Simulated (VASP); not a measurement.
# Se (P6/mmm) in VASP: a series of runs, part 2 of 2

VASP 6.6.1.

### Step 3. Single point, PBE

This run uses another cell than the first one, of 26.89 Å³/atom.

File INCAR:

```
PREC     = Accurate       # precision mode
ENCUT    = 500            # plane-wave cutoff, eV
EDIFF    = 1E-6           # SCF threshold, eV
ISMEAR   = 0              # smearing method
SIGMA    = 0.1            # smearing width, eV
LREAL    = False          # projectors in reciprocal space
LASPH    = True           # aspherical terms in the spheres
NELM     = 120            # most SCF steps
ALGO     = Normal         # electronic algorithm
ISIF     = 2              # what is computed and relaxed
LWAVE    = False          # write WAVECAR
LCHARG   = False          # write CHGCAR
GGA      = PE             # functional
NBANDS   = 27             # bands
GGA_COMPAT= False
```

File KPOINTS:

```
Automatic mesh
0
Gamma
  3 3 4
```

File POSCAR:

```
Se
1.0
    6.0645918500      0.0000000000      0.0000000000
   -3.0322959300      5.2520906100      0.0000000000
    0.0000000000      0.0000000000      5.0661529800
Se
6
Direct
    0.0000000000      0.0000000000      0.0000000000
    0.5000000000      0.0000000000      0.5000000000
    0.5000000000      0.5000000000      0.5000000000
    0.0000000000      0.5000000000      0.5000000000
    0.3333333300      0.6666666700      0.0000000000
    0.6666666700      0.3333333300      0.0000000000
```

Potentials or basis: VASP PAW PBE potentials, release 64 (Se).

Started as:

```bash
$ cat potpaw_PBE.64/Se/POTCAR > POTCAR
$ mpirun -np 1 vasp_std > vasp.out
```

OUTCAR:

```text
PREC = Accurate
   ENCUT = 500
   EDIFF = 1E-6
   ISMEAR = 0
   LREAL = False
   LASPH = True
   NELM = 120
   ISIF = 2
   GGA = PE

 ion  position               nearest neighbor table
   1  0.000  0.000  0.000-
   2  0.500  0.000  0.500-
   3  0.500  0.500  0.500-
   4  0.000  0.500  0.500-
   5  0.333  0.667  0.000-
   6  0.667  0.333  0.000-

  LATTYP: Found a hexagonal cell.
[... 457 lines left out ...]
  --------------------------------------------------------------------------------------
  -------------------------------------------------------------------------------------
  Total       -5.4923410     -5.4923410    -10.0397997      0.0000000      0.0000000      0.0000000
  in kB      -54.5325724    -54.5325725    -99.6835607      0.0000001      0.0000000      0.0000000
  external PRESSURE =     -69.5829019 kB  Pullay stress =       0.0000000 kB

 VOLUME and BASIS-vectors are now :
 -----------------------------------------------------------------------------
  energy-cutoff  :      500.00
  volume of cell :      161.37
      direct lattice vectors                 reciprocal lattice vectors
     6.064591850  0.000000000  0.000000000     0.164891558  0.095200186  0.000000000
    -3.032295930  5.252090610  0.000000000     0.000000000  0.190400371  0.000000000
     0.000000000  0.000000000  5.066152980     0.000000000  0.000000000  0.197388433

 POSITION                                       TOTAL-FORCE (eV/Angst)
 -----------------------------------------------------------------------------------
      0.00000      0.00000      0.00000        -0.000000      0.000000      0.000000
      3.03230      0.00000      2.53308        -0.000000      0.000000      0.000000
      1.51615      2.62605      2.53308        -0.000000      0.000000      0.000000
     -1.51615      2.62605      2.53308        -0.000000      0.000000      0.000000
     -0.00000      3.50139      0.00000         0.000000      0.000000      0.000000
      3.03230      1.75070      0.00000         0.000000      0.000000     -0.000000
 -----------------------------------------------------------------------------------
    total drift:                               -0.000000      0.000000     -0.000000

  FREE ENERGIE OF THE ION-ELECTRON SYSTEM (eV)
  ---------------------------------------------------
  free  energy   TOTEN  =       -15.8717719796 eV

  energy  without entropy=      -15.8235492814  energy(sigma->0) =      -15.84766063
```

OSZICAR:

```text
N       E                     dE             d eps       ncg     rms          rms(c)
DAV:   1     0.173501139297E+03    0.17350E+03   -0.14051E+04   486   0.108E+03
DAV:   2    -0.224335760905E+01   -0.17574E+03   -0.17122E+03   677   0.175E+02
DAV:   3    -0.161799247486E+02   -0.13937E+02   -0.13676E+02   561   0.521E+01
DAV:   4    -0.163513169492E+02   -0.17139E+00   -0.17107E+00   555   0.672E+00
DAV:   5    -0.163529025469E+02   -0.15856E-02   -0.15853E-02   558   0.670E-01    0.608E+00
DAV:   6    -0.165741809531E+02   -0.22128E+00   -0.38127E+00   631   0.590E+00    0.648E+00
DAV:   7    -0.159394376293E+02    0.63474E+00   -0.79281E+00   588   0.300E+00    0.303E+00
DAV:   8    -0.158721356090E+02    0.67302E-01   -0.22945E-01   528   0.189E+00    0.561E-01
DAV:   9    -0.158732047108E+02   -0.10691E-02   -0.21228E-02   531   0.680E-01    0.350E-01
DAV:  10    -0.158718053658E+02    0.13993E-02   -0.26313E-03   528   0.223E-01    0.197E-01
DAV:  11    -0.158720050368E+02   -0.19967E-03   -0.39360E-03   519   0.179E-01    0.984E-02
DAV:  12    -0.158717839128E+02    0.22112E-03   -0.46098E-04   516   0.625E-02    0.312E-02
DAV:  13    -0.158717701275E+02    0.13785E-04   -0.61748E-05   525   0.222E-02    0.675E-03
DAV:  14    -0.158717713678E+02   -0.12403E-05   -0.58961E-06   494   0.973E-03    0.277E-03
DAV:  15    -0.158717719796E+02   -0.61179E-06   -0.10223E-06   350   0.446E-03
   1 F= -.15871772E+02 E0= -.15847661E+02  d E =-.482227E-01
```

stdout:

```text
POSCAR found type information on POSCAR Se
 POSCAR found :  1 types and       6 ions
 scaLAPACK will be used
 LDA part: xc-table for (Slater+PW92), standard interpolation
 POSCAR, INCAR and KPOINTS ok, starting setup
 FFT: planning ... GRIDC
 FFT: planning ... GRID_SOFT
 FFT: planning ... GRID
 WAVECAR not read
 entering main loop
```

Wall time 1.7 min (1 thread of Intel Xeon 8259CL, shared host); peak memory 0.27 GiB.

What came out:

```
Free energy            : -15.8718 eV
Pressure               : -7.0 GPa
Band gap on the k mesh : zero (bands 18 and 19 overlap by 1.12 eV)
```

Caveat: the k points lie up to 0.40 Å⁻¹ apart, too coarse for converged energies and pressures of a metal.
